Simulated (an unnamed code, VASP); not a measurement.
**AlCo in VASP and in the unnamed code**

File INCAR:

```
SYSTEM = AlCo
PREC = Accurate
ENCUT = 600
EDIFF = 1E-7
ISMEAR = 0
SIGMA = 0.1
LREAL = .False.
LASPH = .True.
NELM = 60
ALGO = Normal
ISIF = 3
LWAVE = .False.
LCHARG = .False.
GGA = PE
IBRION = 2
NSW = 90
EDIFFG = -0.04
```

KPOINTS

```
regular mesh
0
Gamma
  6 6 6
  0 0 0
```

File POSCAR:

```
AlCo
1.0
    0.0000000000      2.2442726703      2.2442726703
    2.2442726703      0.0000000000      2.2442726703
    2.2442726703      2.2442726703      0.0000000000
Al Co
1 1
Direct
    0.0000000000      0.0000000000      0.0000000000
    0.5000000000      0.5000000000      0.5000000000
```

Input for the unnamed code:

```yaml
crystal:
  lattice:
    - [0.0, 2.2442726703, 2.2442726703]
    - [2.2442726703, 0.0, 2.2442726703]
    - [2.2442726703, 2.2442726703, 0.0]
  atoms:
    - { symbol: Al, position: [0.0, 0.0, 0.0] }
    - { symbol: Co, position: [0.5, 0.5, 0.5] }
basis:
  ecutwfc: 420
kpoints:
  mp_grid: { grid: [6, 6, 6] }
hamiltonian:
  xc: pbe
scf:
  occupations: { method: gaussian, width: 0.1 }
  lower_state_search: "off"
output:
  forces: true
  stress: true
  eigenvalues: true
relax:
  adjacent_minimum: "off"
  f_tol: 0.04
  max_steps: 70
  cell: { stress_tol: 0.4 }
```

Alike in both runs: task relaxation of cell and atoms; functional PBE; k mesh 6 × 6 × 6; occupations gaussian, width 0.1 eV; no spin polarisation.

|  | VASP | unnamed code |
| --- | --- | --- |
| version | VASP 6.6.1 | unnamed code |
| potentials or method | VASP PAW PBE potentials, release 64 (Al, Co), cutoff 600 eV | scalar-relativistic, plane waves, PAW |
| valence electrons in the cell | 12 | 20 |

|  | VASP | unnamed code | unnamed code less VASP |
| --- | --- | --- | --- |
| gap on the k mesh at the Fermi level, each at its own relaxed structure (eV) | none | none | - |
| relaxed volume (Å³/atom) | 13.75 | 13.72 | -0.027 |
| relaxed length of the cell vector where the two differ most in proportion (Å) | 3.388 | 3.386 | -0.0022 |

A gap of «none» marks a metal or a gap that the smearing closes. VASP's potentials hold 12 valence electrons a cell and the unnamed code's 20, so a difference there can come from the potentials and not from the codes.

The k mesh is coarse, so the values compare programs but aren't converged. Noted on VASP's run: the volume moved by over 15 %.

Cost of the runs:

|  | VASP | unnamed code |
| --- | --- | --- |
| wall time | not given | 7.6 s |
| run on | 1 core | 1 thread |
| processor | AMD EPYC 7R13 | Intel Xeon Platinum 8259CL (Skylake/Cascade Lake) |
| launch command | `mpirun -np 1 vasp_std > vasp.out` | `dft run input.yaml --threads 1 --pin off --max-ram 2560MiB --backend cpu --events-out ev --progress --plain --runs-dir out` |

Each run was timed once on a shared host, so it is rough. The unnamed code's time covers its whole relaxation, of 7 steps. The unnamed code was a development build.
